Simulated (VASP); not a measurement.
# TiCo3 (Pm-3m) in VASP: further runs

The runs below take TiCo3 through single point, with PBEsol.

All numbers are computed with VASP 6.6.1; they aren't measurements. Logs are shortened: lines on timing, memory, paths and dates and some standing lists are left out, and cuts for length are marked.

## 1. The cell of the first run

It takes space group Pm-3m (No. 221, cubic). The conventional cell has a = 3.571 Å, b = 3.571 Å, c = 3.571 Å, α = 90.00°, β = 90.00°, γ = 90.00°. Ti (site symmetry m-3m) has 12 Co at 2.53 Å within 3.3 Å. Co (site symmetry 4/mmm) has 4 Ti at 2.53 Å and 8 Co at 2.53 Å within 3.3 Å.

## 2. Single point, PBEsol, collinear spin, ferrimagnetic start

Input file INCAR:

```
PREC = Accurate ; ENCUT = 520
EDIFF = 1E-6 ; ISMEAR = -1
SIGMA = 0.05 ; LREAL = False
LASPH = True ; NELM = 150
ALGO = Normal ; ISIF = 2
LWAVE = False ; LCHARG = True
ISPIN = 2 ; MAGMOM = -0.412 1.211 1.211 1.21
LORBIT = 11 ; NUPDOWN = 3.22
LMAXMIX = 4 ; GGA = PS
LELF = True ; LVHAR = True
NBANDS = 32
```

Input file KPOINTS:

```
Automatic mesh
0
Gamma
  10 10 10
```

Input file POSCAR:

```
TiCo3
1.0
    3.5710000000      0.0000000000      0.0000000000
    0.0000000000      3.5710000000      0.0000000000
    0.0000000000      0.0000000000      3.5710000000
Ti Co
1 3
Direct
    0.0000000000      0.0000000000      0.0000000000
    0.0000000000      0.5000000000      0.5000000000
    0.5000000000      0.0000000000      0.5000000000
    0.5000000000      0.5000000000      0.0000000000
```

Potentials or basis: VASP PAW PBE potentials, release 64 (Ti_sv, Co).

The run is started by

```sh
$ cat potpaw_PBE.64/Ti_sv/POTCAR potpaw_PBE.64/Co/POTCAR > POTCAR
$ mpirun -np 1 vasp_std > vasp.out
```

OUTCAR:

```text
PREC = Accurate
   ENCUT = 520
   EDIFF = 1E-6
   ISMEAR = -1
   LREAL = False
   LASPH = True
   NELM = 150
   ISIF = 2
   ISPIN = 2
   LORBIT = 11
   NUPDOWN = 3.22
   GGA = PS

 ion  position               nearest neighbor table
   1  0.000  0.000  0.000-   2 2.53   3 2.53   4 2.53   2 2.53   3 2.53   2 2.53   4 2.53   2 2.53
                             3 2.53   4 2.53   3 2.53   4 2.53
   2  0.000  0.500  0.500-   1 2.53   3 2.53   4 2.53   1 2.53   4 2.53   1 2.53   3 2.53   1 2.53
                             3 2.53   4 2.53   4 2.53   3 2.53
   3  0.500  0.000  0.500-   1 2.53   2 2.53   4 2.53   1 2.53   4 2.53   2 2.53   4 2.53   4 2.53
                             1 2.53   2 2.53   1 2.53   2 2.53
   4  0.500  0.500  0.000-   1 2.53   2 2.53   3 2.53   2 2.53   3 2.53   1 2.53   3 2.53   3 2.53
                             1 2.53   2 2.53   2 2.53   1 2.53

  LATTYP: Found a simple cubic cell.
 ALAT       =     3.5710000000

  Lattice vectors:

 A1 = (   3.5710000000,   0.0000000000,   0.0000000000)
 A2 = (   0.0000000000,   3.5710000000,   0.0000000000)
 A3 = (   0.0000000000,   0.0000000000,   3.5710000000)

Analysis of symmetry for initial positions (statically):
=====================================================================
 Subroutine PRICEL returns:
 Original cell was already a primitive cell.

 Routine SETGRP: Setting up the symmetry group for a
 simple cubic supercell.

 Subroutine GETGRP returns: Found 48 space group operations
 (whereof 48 operations were pure point group operations)
 out of a pool of 48 trial point group operations.

The static configuration has the point symmetry O_h .

Analysis of symmetry for dynamics (positions and initial velocities):
=====================================================================
 Subroutine PRICEL returns:
 Original cell was already a primitive cell.

 Routine SETGRP: Setting up the symmetry group for a
 simple cubic supercell.

 Subroutine GETGRP returns: Found 48 space group operations
 (whereof 48 operations were pure point group operations)
 out of a pool of 48 trial point group operations.

The dynamic configuration has the point symmetry O_h .

Analysis of structural, dynamic, and magnetic symmetry:
=====================================================================
 Subroutine PRICEL returns:
 Original cell was already a primitive cell.

 Routine SETGRP: Setting up the symmetry group for a
 simple cubic supercell.

 Subroutine GETGRP returns: Found 16 space group operations
 (whereof 16 operations were pure point group operations)
 out of a pool of 48 trial point group operations.

The overall configuration has the point symmetry D_4h.

 Subroutine INISYM returns: Found 16 space group operations
 (whereof 16 operations are pure point group operations),
 and found     1 'primitive' translations

----------------------------------------------------------------------------------------

                                     Primitive cell

  volume of cell :      45.5375

  direct lattice vectors                    reciprocal lattice vectors
     3.571000000  0.000000000  0.000000000     0.280033604  0.000000000  0.000000000
     0.000000000  3.571000000  0.000000000     0.000000000  0.280033604  0.000000000
     0.000000000  0.000000000  3.571000000     0.000000000  0.000000000  0.280033604

  length of vectors
     3.571000000  3.571000000  3.571000000     0.280033604  0.280033604  0.280033604

  position of ions in fractional coordinates (direct lattice)
     0.000000000  0.000000000  0.000000000
     0.000000000  0.500000000  0.500000000
     0.500000000  0.000000000  0.500000000
     0.500000000  0.500000000  0.000000000

  ion indices of the primitive-cell ions
   primitive index   ion index
                 1           1
                 2           2
                 3           3
                 4           4

----------------------------------------------------------------------------------------

 KPOINTS: Automatic mesh

Automatic generation of k-mesh.
 Grid dimensions read from file:
 generate k-points for:   10   10   10

 Generating k-lattice:

  Cartesian coordinates                     Fractional coordinates (reciprocal lattice)
     0.028003360  0.000000000  0.000000000     0.100000000  0.000000000  0.000000000
     0.000000000  0.028003360  0.000000000     0.000000000  0.100000000  0.000000000
     0.000000000  0.000000000  0.028003360     0.000000000  0.000000000  0.100000000

  Length of vectors
     0.028003360  0.028003360  0.028003360

  Shift w.r.t. Gamma in fractional coordinates (k-lattice)
     0.000000000  0.000000000  0.000000000

 Subroutine IBZKPT returns following result:
 ===========================================

 Found    126 irreducible k-points:

 Following reciprocal coordinates:
            Coordinates               Weight
  0.000000  0.000000  0.000000      1.000000
  0.100000  0.000000  0.000000      4.000000
  0.000000  0.000000  0.100000      2.000000
  0.200000  0.000000  0.000000      4.000000
  0.000000  0.000000  0.200000      2.000000
  0.300000  0.000000  0.000000      4.000000
[... 16 lines left out ...]
  0.500000  0.100000  0.000000      4.000000
  0.000000  0.500000  0.100000      4.000000
 [... further k-points ...]
   k-points           NKPTS =    126   k-points in BZ     NKDIM =    126   number of bands    NBANDS=     32
   number of dos      NEDOS =    301   number of ions     NIONS =      4
   total plane-waves  NPLWV =  21952
   dimension x,y,z NGX =    28 NGY =   28 NGZ =   28
   dimension x,y,z NGXF=    56 NGYF=   56 NGZF=   56
   ions per type =               1   3
   NGX,Y,Z   is equivalent  to a cutoff of  13.04, 13.04, 13.04 a.u.
   NGXF,Y,Z  is equivalent  to a cutoff of  26.07, 26.07, 26.07 a.u.
 SYSTEM =  unknown system
   PREC   = accura    normal or accurate (medium, high low for compatibility)
   ISTART =      0    job   : 0-new  1-cont  2-samecut
   ICHARG =      2    charge: 1-file 2-atom 10-const
   ISPIN  =      2    spin polarized calculation?
   LNONCOLLINEAR =      F non collinear calculations
   LSORBIT =      F    spin-orbit coupling
   LASPH  =      T    aspherical Exc in radial PAW
   ENCUT  =  520.0 eV  38.22 Ry    6.18 a.u.   6.64  6.64  6.64*2*pi/ulx,y,z
   NELM   =    150;   NELMIN=  2; NELMDL= -5     # of ELM steps
   EDIFF  = 0.1E-05   stopping-criterion for ELM
   LREAL  =      F    real-space projection
   EDIFFG = 0.1E-04   stopping-criterion for IOM
   NSW    =      0    number of steps for IOM
   IBRION =     -1    ionic relax: 0-MD 1-quasi-New 2-CG
   NFREE  =      0    steps in history (QN), initial steepest desc. (CG)
   ISIF   =      2    stress and relaxation
   ISYM   =      2    0-nonsym 1-usesym 2-fastsym
   POTIM  = 0.5000    time-step for ionic-motion
   TEBEG  =    0.0;   TEEND  =   0.0 temperature during run
   PSTRESS=    0.0 pullay stress
   NELECT =      39.0000    total number of electrons
   NUPDOWN=       3.2200    fix difference up-down
   EMIN   =  10.00;   EMAX   =-10.00  energy-range for DOS
   EFERMI =   0.00;   METHOD = LEGACY
   ISMEAR =    -1;   SIGMA  =   0.05  broadening in eV -4-tet -1-fermi 0-gaus
   EFERMI_NEDOS =   21; number of points for ismear=-14 and -15
   IALGO  =     38    algorithm
   IMIX   =      4    mixing-type and parameters
     AMIX     =   0.40;   BMIX     =  1.00
     AMIX_MAG =   1.60;   BMIX_MAG =  1.00
  volume/ion in A,a.u.               =      11.38        76.83
  Fermi-wavevector in a.u.,A,eV,Ry     =   1.554676  2.937911 32.885512  2.417017
  Thomas-Fermi vector in A             =   2.658727
   LORBIT       =     11    0 simple, 1 ext, 2 COOP (PROOUT), +10 PAW based schemes
   GGA     = PS    functional components
   LHFCALC =     F    Hartree Fock is set to
   AEXX    =    0.0000 exact exchange contribution
   IVDW    =     0    specifies the selected vdW correction
   LEPSILON=     F    determine dielectric tensor
   LRPA    =     F    only Hartree local field effects (RPA)
 spin polarized calculation
  energy-cutoff  :      520.00
  volume of cell :       45.54
 maximum number of plane-waves:      1248
 NGX is ok and might be reduce to    28

 number of electron      39.0000039 magnetization       3.2200007

 Free energy of the ion-electron system (eV)
  ---------------------------------------------------
  ext. energy  EPLUGINS =         0.00000000
  ---------------------------------------------------
  free energy    TOTEN  =       -32.49569880 eV

  energy without entropy =      -32.45135564  energy(sigma->0) =      -32.47352722

 E-fermi :  10.2474     XC(G=0): -13.4581

 val. band max:       11.4258536751   @ k =   0.5000   0.1000   0.0000
 cond. band min:      10.2510701846   @ k =   0.3000   0.0000   0.5000
 fundamental gap:     -1.1747834905
 Fermi energy:        11.4370705313

 spin component 1

 k-point     1 :       0.0000    0.0000    0.0000
  band No.  band energies     occupation
      1     -45.7954      1.00000
      2     -22.1528      1.00000
      3     -22.1528      1.00000
      4     -22.1528      1.00000
      5       2.0943      1.00000
      6       5.5701      1.00000
[... 23 lines left out ...]
     30      21.6750      0.00000
     31      21.6750      0.00000

 k-point     2 :       0.1000    0.0000    0.0000
  band No.  band energies     occupation
      1     -45.7949      1.00000
      2     -22.1593      1.00000
      3     -22.1531      1.00000
      4     -22.1531      1.00000
      5       2.2295      1.00000
      6       5.6227      1.00000
[... 23 lines left out ...]
     30      21.6204      0.00000
     31      22.2519      0.00000

 k-point     3 :       0.0000    0.0000    0.1000
  band No.  band energies     occupation
      1     -45.7949      1.00000
      2     -22.1593      1.00000
      3     -22.1531      1.00000
      4     -22.1531      1.00000
      5       2.2295      1.00000
      6       5.6227      1.00000
[... 703 lines left out ...]
     30      19.7430      0.00000
     31      20.9791      0.00000

 k-point    24 :       0.0000    0.5000    0.1000
  band No.  band energies     occupation
      1     -45.7903      1.00000
      2     -22.2194      1.00000
      3     -22.1606      1.00000
      4     -22.1557      1.00000
      5       4.7978      1.00000
      6       5.2157      1.00000
[... 23 lines left out ...]
     30      19.7430      0.00000
     31      20.9791      0.00000

 [... further k-points ...]

 spin component 2

 k-point     1 :       0.0000    0.0000    0.0000
  band No.  band energies     occupation
      1     -46.0324      1.00000
      2     -22.3938      1.00000
      3     -22.3938      1.00000
      4     -22.3938      1.00000
      5       2.1772      1.00000
      6       6.1481      1.00000
[... 23 lines left out ...]
     30      21.9828      0.00000
     31      22.0002      0.00000

 k-point     2 :       0.1000    0.0000    0.0000
  band No.  band energies     occupation
      1     -46.0319      1.00000
      2     -22.4003      1.00000
      3     -22.3941      1.00000
      4     -22.3941      1.00000
      5       2.3130      1.00000
      6       6.2016      1.00000
[... 23 lines left out ...]
     30      21.9444      0.00000
     31      22.6220      0.00000

 k-point     3 :       0.0000    0.0000    0.1000
  band No.  band energies     occupation
      1     -46.0319      1.00000
      2     -22.4002      1.00000
      3     -22.3941      1.00000
      4     -22.3941      1.00000
      5       2.3130      1.00000
      6       6.2016      1.00000
[... 703 lines left out ...]
     30      19.9638      0.00000
     31      21.4187      0.00000

 k-point    24 :       0.0000    0.5000    0.1000
  band No.  band energies     occupation
      1     -46.0273      1.00000
      2     -22.4595      1.00000
      3     -22.4015      1.00000
      4     -22.3967      1.00000
      5       5.0292      1.00000
      6       5.2977      1.00000
[... 23 lines left out ...]
     30      19.9638      0.00000
     31      21.4187      0.00000

 [... further k-points ...]

 [bands above 31 left out]

------------------------ aborting loop because EDIFF is reached ----------------------------------------

  FORCE on cell =-STRESS in cart. coord.  units (eV):
  Direction    XX          YY          ZZ          XY          YZ          ZX
  --------------------------------------------------------------------------------------
  -------------------------------------------------------------------------------------
  Total       -0.5754376     -0.5754376     -0.5757227      0.0000000      0.0000000      0.0000000
  in kB      -20.2460006    -20.2460006    -20.2560317      0.0000000      0.0000000      0.0000000
  external PRESSURE =     -20.2493443 kB  Pullay stress =       0.0000000 kB

 VOLUME and BASIS-vectors are now :
 -----------------------------------------------------------------------------
  energy-cutoff  :      520.00
  volume of cell :       45.54
      direct lattice vectors                 reciprocal lattice vectors
     3.571000000  0.000000000  0.000000000     0.280033604  0.000000000  0.000000000
     0.000000000  3.571000000  0.000000000     0.000000000  0.280033604  0.000000000
     0.000000000  0.000000000  3.571000000     0.000000000  0.000000000  0.280033604

 POSITION                                       TOTAL-FORCE (eV/Angst)
 -----------------------------------------------------------------------------------
      0.00000      0.00000      0.00000         0.000000      0.000000      0.000000
      0.00000      1.78550      1.78550         0.000000      0.000000      0.000000
      1.78550      0.00000      1.78550         0.000000      0.000000      0.000000
      1.78550      1.78550      0.00000         0.000000      0.000000      0.000000
 -----------------------------------------------------------------------------------
    total drift:                                0.000000      0.000000      0.000000

  FREE ENERGIE OF THE ION-ELECTRON SYSTEM (eV)
  ---------------------------------------------------
  free  energy   TOTEN  =       -32.4956987966 eV

  energy  without entropy=      -32.4513556407  energy(sigma->0) =      -32.47352722

 total charge

# of ion       s       p       d       tot
------------------------------------------
    1        2.273   6.209   1.957  10.438
    2        0.516   0.535   7.301   8.352
    3        0.516   0.535   7.301   8.352
    4        0.516   0.535   7.300   8.352
--------------------------------------------------
tot          3.820   7.815  23.858  35.493

 magnetization (x)

# of ion       s       p       d       tot
------------------------------------------
    1       -0.004  -0.013  -0.259  -0.277
    2       -0.002   0.003   1.172   1.174
    3       -0.002   0.003   1.172   1.174
    4       -0.002   0.003   1.172   1.174
--------------------------------------------------
tot         -0.010  -0.003   3.258   3.245
```

Wall time 2.6 min (1 thread of Intel Xeon 6975P-C (Granite Rapids), shared host); peak memory 0.37 GiB.

What came out:

```yaml
Free_energy: -32.4957 eV
Pressure: -2.0 GPa
Net_moment: 3.22 μB per cell
Site_moments: Ti -0.28; Co +1.17 μB
Valence_electrons_inside_the_program's_atomic_spheres: Ti 10.44; Co 8.35
```

Caveat: the PAW data sets were made with another functional, which shifts forces and pressure a little; the total moment is fixed, so each spin has its own Fermi level and the state may be an excited one.

## 3. Single point, PBEsol

Input file INCAR:

```
PREC     = Accurate       # precision mode
ENCUT    = 600            # plane-wave cutoff, eV
EDIFF    = 1E-6           # SCF threshold, eV
ISMEAR   = -1             # smearing method
SIGMA    = 0.05           # smearing width, eV
LREAL    = F              # projectors in reciprocal space
LASPH    = T              # aspherical terms in the spheres
NELM     = 120            # most SCF steps
ALGO     = Normal         # electronic algorithm
ISIF     = 2              # what is computed and relaxed
LWAVE    = F              # write WAVECAR
LCHARG   = F              # write CHGCAR
GGA      = PS             # functional
NBANDS   = 28             # bands
GGA_COMPAT= F
```

Input file KPOINTS:

```
regular mesh
0
Gamma
  10 10 10
```

POSCAR is that of step 2.

Potentials or basis: VASP PAW PBE potentials, release 64 (Ti_sv, Co).

The run is started by

```sh
$ cat potpaw_PBE.64/Ti_sv/POTCAR potpaw_PBE.64/Co/POTCAR > POTCAR
$ mpirun -np 1 vasp_std > vasp.out
```

OUTCAR:

```text
PREC = Accurate
   ENCUT = 600
   EDIFF = 1E-6
   ISMEAR = -1
   LREAL = F
   LASPH = T
   NELM = 120
   ISIF = 2
   GGA = PS

 ion  position               nearest neighbor table
   1  0.000  0.000  0.000-   2 2.53   3 2.53   4 2.53   2 2.53   3 2.53   2 2.53   4 2.53   2 2.53
                             3 2.53   4 2.53   3 2.53   4 2.53
   2  0.000  0.500  0.500-   1 2.53   3 2.53   4 2.53   1 2.53   4 2.53   1 2.53   3 2.53   1 2.53
                             3 2.53   4 2.53   4 2.53   3 2.53
   3  0.500  0.000  0.500-   1 2.53   2 2.53   4 2.53   1 2.53   4 2.53   2 2.53   4 2.53   4 2.53
[... 949 lines left out ...]
  -------------------------------------------------------------------------------------
  Total       -2.5764308     -2.5764308     -2.5764308      0.0000000      0.0000000      0.0000000
  in kB      -90.6482674    -90.6482674    -90.6482674      0.0000000      0.0000000      0.0000000
  external PRESSURE =     -90.6482674 kB  Pullay stress =       0.0000000 kB

 VOLUME and BASIS-vectors are now :
 -----------------------------------------------------------------------------
  energy-cutoff  :      600.00
  volume of cell :       45.54
      direct lattice vectors                 reciprocal lattice vectors
     3.571000000  0.000000000  0.000000000     0.280033604  0.000000000  0.000000000
     0.000000000  3.571000000  0.000000000     0.000000000  0.280033604  0.000000000
     0.000000000  0.000000000  3.571000000     0.000000000  0.000000000  0.280033604

 POSITION                                       TOTAL-FORCE (eV/Angst)
 -----------------------------------------------------------------------------------
      0.00000      0.00000      0.00000         0.000000      0.000000      0.000000
      0.00000      1.78550      1.78550         0.000000      0.000000      0.000000
      1.78550      0.00000      1.78550         0.000000      0.000000      0.000000
      1.78550      1.78550      0.00000         0.000000      0.000000      0.000000
 -----------------------------------------------------------------------------------
    total drift:                                0.000000      0.000000     -0.000000

  FREE ENERGIE OF THE ION-ELECTRON SYSTEM (eV)
  ---------------------------------------------------
  free  energy   TOTEN  =       -32.6824777140 eV

  energy  without entropy=      -32.6362460994  energy(sigma->0) =      -32.65936191
```

Run time: 46 s. Hardware: 1 thread of Intel Xeon (Emerald Rapids), shared host; peak memory 0.22 GiB.

What came out:

| Quantity | Value |
| --- | --- |
| Free energy | -32.6825 eV |
| Pressure | -9.1 GPa |
| Band gap on the k mesh | zero (an odd number of electrons rules out a gap without spin polarisation) |

Caveat: the cell stands under tension; the PAW data sets were made with another functional, which shifts forces and pressure a little; the run has no spin polarisation.
